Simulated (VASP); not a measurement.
# WSe2 (Cm) in VASP: notebook, part 2 of 2

VASP 6.6.1. Earlier steps stand in the parts before.

### 3 Single point, PBEsol (the part above a cut slid along it)

INCAR

```
SYSTEM = WSe2
PREC     = Accurate       ! precision mode
ENCUT    = 520            ! plane-wave cutoff, eV
EDIFF    = 1E-6           ! SCF threshold, eV
ISMEAR   = 0              ! smearing method
SIGMA    = 0.05           ! smearing width, eV
LREAL    = .FALSE.        ! projectors in reciprocal space
LASPH    = .TRUE.         ! aspherical terms in the spheres
NELM     = 80             ! most SCF steps
ALGO     = Normal         ! electronic algorithm
ISIF     = 2              ! what is computed and relaxed
LWAVE    = .FALSE.        ! write WAVECAR
LCHARG   = .TRUE.         ! write CHGCAR
GGA      = PS             ! functional
LELF     = .TRUE.         ! ELF
LVHAR    = .TRUE.       
NBANDS   = 35             ! bands
```

KPOINTS

```
regular mesh
0
G
  9 9 2
  0 0 0
```

POSCAR

```
WSe2
1.0
   -3.2711504052      0.0000000000      0.0000000000
   -1.6355752026     -2.8328993505      0.0000000000
   -2.4533628039     -1.4164496753     13.2206689562
W Se
2 4
Direct
    0.0516833333      0.0516833333      0.5633000000
    0.6350166667      0.6350166667      0.0633000000
   -0.1350097572     -0.1350097572      0.9366861811
    0.4483235761      0.4483235761      0.4366861811
    0.2383764239      0.2383764239      0.1899138189
    0.3217097572      0.3217097572      0.6899138189
```

Potentials or basis: VASP PAW PBE potentials, release 64 (W_sv, Se).

Started as:

```bash
cat potpaw_PBE.64/W_sv/POTCAR potpaw_PBE.64/Se/POTCAR > POTCAR
mpirun -np 1 vasp_std > vasp.out
```

OUTCAR:

```text
SYSTEM = WSe2
   PREC = Accurate
   ENCUT = 520
   EDIFF = 1E-6
   ISMEAR = 0
   LREAL = .FALSE.
   LASPH = .TRUE.
   NELM = 80
   ISIF = 2
   GGA = PS

 ion  position               nearest neighbor table
   1  0.052  0.052  0.563-   6 2.52   4 2.52   6 2.52   4 2.52   4 2.52   6 2.52
   2  0.635  0.635  0.063-   3 1.92   5 2.52   5 2.52   5 2.52   3 3.01   3 3.01
   3  0.865  0.865  0.937-   2 1.92   2 3.01   2 3.01
   4  0.448  0.448  0.437-   1 2.52   1 2.52   1 2.52
   5  0.238  0.238  0.190-   2 2.52   2 2.52   2 2.52
   6  0.322  0.322  0.690-   1 2.52   1 2.52   1 2.52

  LATTYP: Found a face centered orthorhombic cell.
 ALAT       =     3.2711504052
 B/A-ratio  =     1.7320508076
 C/A-ratio  =     8.0831923443

  Lattice vectors:

 A1 = (  -2.4533628039,  -1.4164496753,  13.2206689562)
 A2 = (  -0.8177876013,   1.4164496752,  13.2206689562)
 A3 = (  -3.2711504052,   0.0000000000,   0.0000000000)

Analysis of symmetry for initial positions (statically):
=====================================================================
 Subroutine PRICEL returns:
 Original cell was already a primitive cell.

 Routine SETGRP: Setting up the symmetry group for a
 face centered orthorhombic supercell.

 Subroutine GETGRP returns: Found  2 space group operations
 (whereof  2 operations were pure point group operations)
 out of a pool of  8 trial point group operations.

The static configuration has the point symmetry C_1h.

Analysis of symmetry for dynamics (positions and initial velocities):
=====================================================================
 Subroutine PRICEL returns:
 Original cell was already a primitive cell.

 Routine SETGRP: Setting up the symmetry group for a
 face centered orthorhombic supercell.

 Subroutine GETGRP returns: Found  2 space group operations
 (whereof  2 operations were pure point group operations)
 out of a pool of  8 trial point group operations.

The dynamic configuration has the point symmetry C_1h.

 Subroutine INISYM returns: Found  2 space group operations
 (whereof  2 operations are pure point group operations),
 and found     1 'primitive' translations

----------------------------------------------------------------------------------------

                                     Primitive cell

  volume of cell :     122.5138

  direct lattice vectors                    reciprocal lattice vectors
    -3.271150405  0.000000000  0.000000000    -0.305702849  0.176497622 -0.037819569
    -1.635575203 -2.832899350  0.000000000     0.000000000 -0.352995245 -0.037819569
    -2.453362804 -1.416449675 13.220668956     0.000000000  0.000000000  0.075639138

  length of vectors
     3.271150405  3.271150405 13.520776841     0.355015440  0.355015440  0.075639138

  position of ions in fractional coordinates (direct lattice)
     0.051683333  0.051683333  0.563300000
     0.635016667  0.635016667  0.063300000
     0.864990243  0.864990243  0.936686181
     0.448323576  0.448323576  0.436686181
     0.238376424  0.238376424  0.189913819
     0.321709757  0.321709757  0.689913819

  ion indices of the primitive-cell ions
   primitive index   ion index
[... 53 lines left out ...]
 Found     50 irreducible k-points:

 Following reciprocal coordinates:
            Coordinates               Weight
  0.000000  0.000000  0.000000      1.000000
  0.111111 -0.000000  0.000000      4.000000
  0.222222 -0.000000 -0.000000      4.000000
  0.333333 -0.000000  0.000000      4.000000
  0.444444 -0.000000 -0.000000      4.000000
  0.111111  0.111111  0.000000      2.000000
[... 16 lines left out ...]
 -0.333333  0.333333 -0.000000      2.000000
  0.444444  0.444444  0.000000      2.000000
 [... further k-points ...]
   k-points           NKPTS =     50   k-points in BZ     NKDIM =     50   number of bands    NBANDS=     35
   number of dos      NEDOS =    301   number of ions     NIONS =      6
   total plane-waves  NPLWV =  62208
   dimension x,y,z NGX =    24 NGY =   24 NGZ =  108
   dimension x,y,z NGXF=    48 NGYF=   48 NGZF=  216
   ions per type =               2   4
   NGX,Y,Z   is equivalent  to a cutoff of  12.20, 12.20, 13.28 a.u.
   NGXF,Y,Z  is equivalent  to a cutoff of  24.39, 24.39, 26.56 a.u.
 SYSTEM =  WSe2
   PREC   = accura    normal or accurate (medium, high low for compatibility)
   ISTART =      0    job   : 0-new  1-cont  2-samecut
   ICHARG =      2    charge: 1-file 2-atom 10-const
   ISPIN  =      1    spin polarized calculation?
   LNONCOLLINEAR =      F non collinear calculations
   LSORBIT =      F    spin-orbit coupling
   LASPH  =      T    aspherical Exc in radial PAW
   ENCUT  =  520.0 eV  38.22 Ry    6.18 a.u.   6.08  6.08 25.14*2*pi/ulx,y,z
   NELM   =     80;   NELMIN=  2; NELMDL= -5     # of ELM steps
   EDIFF  = 0.1E-05   stopping-criterion for ELM
   LREAL  =      F    real-space projection
   EDIFFG = 0.1E-04   stopping-criterion for IOM
   NSW    =      0    number of steps for IOM
   IBRION =     -1    ionic relax: 0-MD 1-quasi-New 2-CG
   NFREE  =      0    steps in history (QN), initial steepest desc. (CG)
   ISIF   =      2    stress and relaxation
   ISYM   =      2    0-nonsym 1-usesym 2-fastsym
   POTIM  = 0.5000    time-step for ionic-motion
   TEBEG  =    0.0;   TEEND  =   0.0 temperature during run
   PSTRESS=    0.0 pullay stress
   NELECT =      52.0000    total number of electrons
   NUPDOWN=      -1.0000    fix difference up-down
   EMIN   =  10.00;   EMAX   =-10.00  energy-range for DOS
   EFERMI =   0.00;   METHOD = LEGACY
   ISMEAR =     0;   SIGMA  =   0.05  broadening in eV -4-tet -1-fermi 0-gaus
   EFERMI_NEDOS =   21; number of points for ismear=-14 and -15
   IALGO  =     38    algorithm
   IMIX   =      4    mixing-type and parameters
     AMIX     =   0.40;   BMIX     =  1.00
     AMIX_MAG =   1.60;   BMIX_MAG =  1.00
  volume/ion in A,a.u.               =      20.42       137.79
  Fermi-wavevector in a.u.,A,eV,Ry     =   1.230309  2.324947 20.594602  1.513661
  Thomas-Fermi vector in A             =   2.365163
   LORBIT       =      0    0 simple, 1 ext, 2 COOP (PROOUT), +10 PAW based schemes
   GGA     = PS    functional components
   LHFCALC =     F    Hartree Fock is set to
   AEXX    =    0.0000 exact exchange contribution
   IVDW    =     0    specifies the selected vdW correction
   LEPSILON=     F    determine dielectric tensor
   LRPA    =     F    only Hartree local field effects (RPA)
 non-spin polarized calculation
 Gauss-broadening in eV      SIGMA  =   0.05
  energy-cutoff  :      520.00
  volume of cell :      122.51
 maximum number of plane-waves:      3358
   NGX = 13   NGY = 13   NGZ = 51

 number of electron      52.0000000 magnetization

 Free energy of the ion-electron system (eV)
  ---------------------------------------------------
  ext. energy  EPLUGINS =         0.00000000
  ---------------------------------------------------
  free energy    TOTEN  =       -41.52323770 eV

  energy without entropy =      -41.52079325  energy(sigma->0) =      -41.52201548

 E-fermi :   6.8206     XC(G=0): -10.8117

 val. band max:        6.8146101404   @ k =  -0.2222   0.1111   0.5000
 cond. band min:       6.8318434568   @ k =  -0.2222   0.2222   0.5000
 fundamental gap:      0.0172333164
 Fermi energy:         6.8205966111

 k-point     1 :       0.0000    0.0000    0.0000
  band No.  band energies     occupation
      1     -68.1988      2.00000
      2     -67.8680      2.00000
      3     -32.9367      2.00000
      4     -32.4664      2.00000
      5     -32.3147      2.00000
      6     -32.3133      2.00000
[... 901 lines left out ...]
     34      10.4808      0.00000
     35      10.4884      0.00000

 [... further k-points ...]

------------------------ aborting loop because EDIFF is reached ----------------------------------------

  FORCE on cell =-STRESS in cart. coord.  units (eV):
  Direction    XX          YY          ZZ          XY          YZ          ZX
  --------------------------------------------------------------------------------------
  -------------------------------------------------------------------------------------
  Total        7.9928109      2.2655526     27.8895182      4.9599512      8.4262185     14.5946371
  in kB      104.5261693     29.6278164    364.7258172     64.8638764    110.1940661    190.8617028
  external PRESSURE =     166.2932676 kB  Pullay stress =       0.0000000 kB

 VOLUME and BASIS-vectors are now :
 -----------------------------------------------------------------------------
  energy-cutoff  :      520.00
  volume of cell :      122.51
      direct lattice vectors                 reciprocal lattice vectors
    -3.271150405  0.000000000  0.000000000    -0.305702849  0.176497622 -0.037819569
    -1.635575203 -2.832899350  0.000000000     0.000000000 -0.352995245 -0.037819569
    -2.453362804 -1.416449675 13.220668956     0.000000000  0.000000000  0.075639138

 POSITION                                       TOTAL-FORCE (eV/Angst)
 -----------------------------------------------------------------------------------
     -1.63558     -0.94430      7.44720        -0.009684     -0.005591     -0.005451
     -3.27115     -1.88860      0.83687         7.052040      4.071497     16.170257
     -6.54230     -3.77720     12.38362        -7.838027     -4.525287    -16.401845
     -3.27115     -1.88860      5.77328         0.001060      0.000612     -0.097913
     -1.63558     -0.94430      2.51079         0.806810      0.465812      0.247459
     -3.27115     -1.88860      9.12112        -0.012199     -0.007043      0.087494
 -----------------------------------------------------------------------------------
    total drift:                                0.000161      0.000093      0.000353

  FREE ENERGIE OF THE ION-ELECTRON SYSTEM (eV)
  ---------------------------------------------------
  free  energy   TOTEN  =       -41.5232376970 eV

  energy  without entropy=      -41.5207932545  energy(sigma->0) =      -41.52201548
```

It took 2.2 min on 1 thread of AMD EPYC 9R45 (Zen 5), shared host; peak memory 0.31 GiB.

Results:

| Item | Value |
| --- | --- |
| Free energy | -41.5232 eV |
| Pressure | 16.6 GPa |
| Largest force | 18.733 eV/Å |
| Band gap on the k mesh | zero (filled and empty bands touch) |

Forces in eV/Å, atoms in the order of the input:
```
W    -0.010  -0.006  -0.005
W     7.052   4.071  16.170
Se   -7.838  -4.525 -16.402
Se    0.001   0.001  -0.098
Se    0.807   0.466   0.247
Se   -0.012  -0.007   0.087
```

Caveat: the cell differs from its parent crystal (the part above a cut slid along it); the stress differs along the axes, from 3 to 36 GPa; the PAW data sets were made with another functional, which shifts forces and pressure a little; spin-orbit coupling is left out, which moves the levels of the heavy elements; this functional lacks dispersion, which binds layers or chains, so the pressure and a relaxed spacing across them are unreliable.

### 4 Single point, PBEsol (the part above a cut slid along it)

INCAR

```
PREC = Accurate
ENCUT = 520
EDIFF = 1E-6
ISMEAR = 0
SIGMA = 0.05
LREAL = False
LASPH = True
NELM = 100
ALGO = Normal
ISIF = 2
LWAVE = False
LCHARG = True
GGA = PS
LELF = True
LVHAR = True
NBANDS = 35
```

KPOINTS

```
Automatic mesh
0
Gamma
  9 9 2
```

POSCAR

```
WSe2
1.0
   -3.2711504052      0.0000000000      0.0000000000
   -1.6355752026     -2.8328993505      0.0000000000
   -1.2266814019     -0.7082248376     13.2206689562
W Se
2 4
Direct
    0.1925083333      0.1925083333      0.5633000000
    0.6508416667      0.6508416667      0.0633000000
    0.0991617881      0.0991617881      0.9366861811
    0.5574951214      0.5574951214      0.4366861811
    0.2858548786      0.2858548786      0.1899138189
    0.4941882119      0.4941882119      0.6899138189
```

Started as:

```bash
cat potpaw_PBE.64/W_sv/POTCAR potpaw_PBE.64/Se/POTCAR > POTCAR
mpirun -np 1 vasp_std > vasp.out
```

Run time: 2.1 min. Hardware: 1 thread of AMD EPYC 9R45 (Zen 5), shared host; peak memory 0.31 GiB.

Results (log left out):

- Free energy: -45.2375 eV
- Pressure: 3.1 GPa
- Largest force: 2.797 eV/Å
- Band gap on the k mesh: zero (bands 26 and 27 overlap by 0.14 eV)

Forces on the atoms (eV/Å):
```
W   -0.002 -0.001 -0.009
W   -1.211 -0.699  1.709
Se   1.649  0.952 -2.049
Se   0.002  0.001 -0.088
Se  -0.445 -0.257  0.348
Se   0.007  0.004  0.089
```

Stress tensor (GPa, compression positive):
```
 0.81 -2.12 -4.66
-2.12  3.25 -2.69
-4.66 -2.69  5.27
```

Levels at points of the mesh, in eV from the Fermi level:
```csv
k point,band 22,band 23,band 24,band 25,band 26,band 27,band 28,band 29,band 30,band 31
"(0.00, 0.00, 0.00)",-1.90,-1.80,-1.70,-1.11,-0.69,0.51,0.93,2.18,2.20,2.30
"(0.00, 0.00, 0.50)",-2.03,-1.70,-1.15,-0.97,-0.90,0.51,0.93,2.20,2.20,2.25
```

Caveat: the cell differs from its parent crystal (the part above a cut slid along it); the cell stands under pressure; the PAW data sets were made with another functional, which shifts forces and pressure a little; spin-orbit coupling is left out, which moves the levels of the heavy elements; this functional lacks dispersion, which binds layers or chains, so the pressure and a relaxed spacing across them are unreliable.

### 5 Overview

| cell | gap on the mesh (eV) | pressure (GPa) | largest force (eV/Å) |
| --- | --- | --- | --- |
| a = 3.271, b = 3.271, c = 13.254 Å, angles 86.5, 86.5, 60.0°, 6 atoms | none | 4.8 | 3.78 |
| a = 3.271, b = 3.271, c = 13.521 Å, angles 79.5, 79.5, 60.0°, 6 atoms | none | 16.6 | 18.73 |
| a = 3.271, b = 3.271, c = 13.296 Å, angles 84.7, 84.7, 60.0°, 6 atoms | none | 3.1 | 2.80 |

Alike in all rows: task single point; level PBEsol; potentials or basis VASP PAW PBE potentials, release 64 (W_sv, Se); no spin polarisation; k mesh 9 × 9 × 2; cutoff (eV) 520; smearing gaussian 0.05 eV.

Caveats: the PAW data sets were made with another functional, which shifts forces and pressure a little; spin-orbit coupling is left out, which moves the levels of the heavy elements; this functional lacks dispersion, which binds layers or chains, so the pressure and a relaxed spacing across them are unreliable; the stress differs along the axes, from 1 to 9 GPa (at least some runs); the stress differs along the axes, from 3 to 36 GPa (at least some runs); the cell stands under pressure (at least some runs).

Absolute energies hang on the potentials; compare differences alone.

The gap in the log of VASP goes by the Fermi energy; the results here count the filled bands.